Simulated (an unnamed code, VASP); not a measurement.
**Two plane-wave programs on PPt**

```xyz
4
Lattice="3.7430 0.0000 0.0000 -1.8715 3.2416 0.0000 0.0000 0.0000 6.3537" Properties=species:S:1:pos:R:3 pbc="T T T"
Pt    0.0000    2.1610    2.3630
Pt    1.8715    1.0805    5.5398
P     0.0000    2.1610    0.0197
P     1.8715    1.0805    3.1966
```

Alike in both runs: task relaxation of cell and atoms; functional PBE; dispersion D4; k mesh 8 × 8 × 4; occupations fermi-dirac, width 0.05 eV; no spin polarisation.

|  | VASP | unnamed code |
| --- | --- | --- |
| version | VASP 6.6.1 | unnamed code |
| potentials or method | VASP PAW PBE potentials, release 64 (Pt, P) | unnamed-code PAW |
| plane-wave cutoff (eV) | 600 | 420 |
| valence electrons in the cell | 30 | 46 |

VASP gave:

```
gap on the k mesh at the Fermi level, each at its own relaxed structure (eV)  : none
relaxed volume (Å³/atom)                                                      : 18.52
relaxed length of the cell vector where the two differ most in proportion (Å) : 6.563
```

Q: What did the unnamed code give for the same quantities?

A: gap on the k mesh at the Fermi level, each at its own relaxed structure (eV): none; relaxed volume (Å³/atom): 18.55; relaxed length of the cell vector where the two differ most in proportion (Å): 6.550.

A gap of «none» marks a metal or a gap that the smearing closes. VASP's potentials hold 30 valence electrons a cell and the unnamed code's 46, so a difference there can come from the potentials and not from the codes.

Neither program's run includes spin-orbit coupling. Noted on the unnamed code's run: the plane-wave basis is chosen anew once the cell has moved, so the energies of steps on either side of that aren't comparable.

How long it took:

|  | VASP | unnamed code |
| --- | --- | --- |
| wall time | not given | 21 s |
| run on | 1 core | 2 threads |
| processor | Intel Xeon 8259CL | Arm Neoverse V2 |
| launch command | `mpirun -np 1 vasp_std > vasp.out` | `dft run input.yaml --threads 2 --pin off --max-ram 5632MiB --backend cpu --events-out ev --progress --plain --runs-dir out` |

Each run was timed once on a shared host, so it is rough. The unnamed code's time covers its whole relaxation, of 6 steps. The unnamed code was a development build.
